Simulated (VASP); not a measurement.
GaP:

```
Ga P
1.0
     0.10589    2.72228    2.72228
     2.72228    0.10589    2.72228
     2.72228    2.72228    0.10589
Ga P
1 1
Direct
  0.00287 0.00287 0.00287
  0.24713 0.24713 0.24713
```

This cell differs from its parent crystal: epitaxial 111 strain -4.0%.

Base run:

```yaml
Program: VASP 6.6.1
Functional: PBE
Potentials_or_basis: VASP PAW PBE potentials, release 64 (Ga_d, P)
Cutoff: 500 eV
k_mesh: 8 × 8 × 8
Occupations: fermi-dirac, width 0.02 eV
Spin: no spin polarisation
```

Its results: band gap on the k mesh 1.08 eV, indirect (least direct gap 1.84 eV); pressure 8.8 GPa; largest force 0.035 eV/Å.

**Question.** The run is repeated on the same cell with these changes: k mesh from 8 × 8 × 8 to 4 × 4 × 4; occupations from fermi-dirac, width 0.02 eV to gaussian, width 0.01 eV. What comes out?

**Answer.** Band gap on the k mesh 1.05 eV, indirect (least direct gap 1.82 eV); pressure 9.3 GPa; largest force 0.008 eV/Å.

Caveats: some runs use coarse meshes.

A k mesh can miss the band edges.

Cost: of two timed runs behind this (PBE single point; inputs of 2 atoms), the shorter took 8.4 s of wall time and the longer 30 s, on one MPI rank of AMD EPYC 9R45 (Zen 5). Launch command: `mpirun -np 1 vasp_std > vasp.out`. The hosts were shared with other jobs.
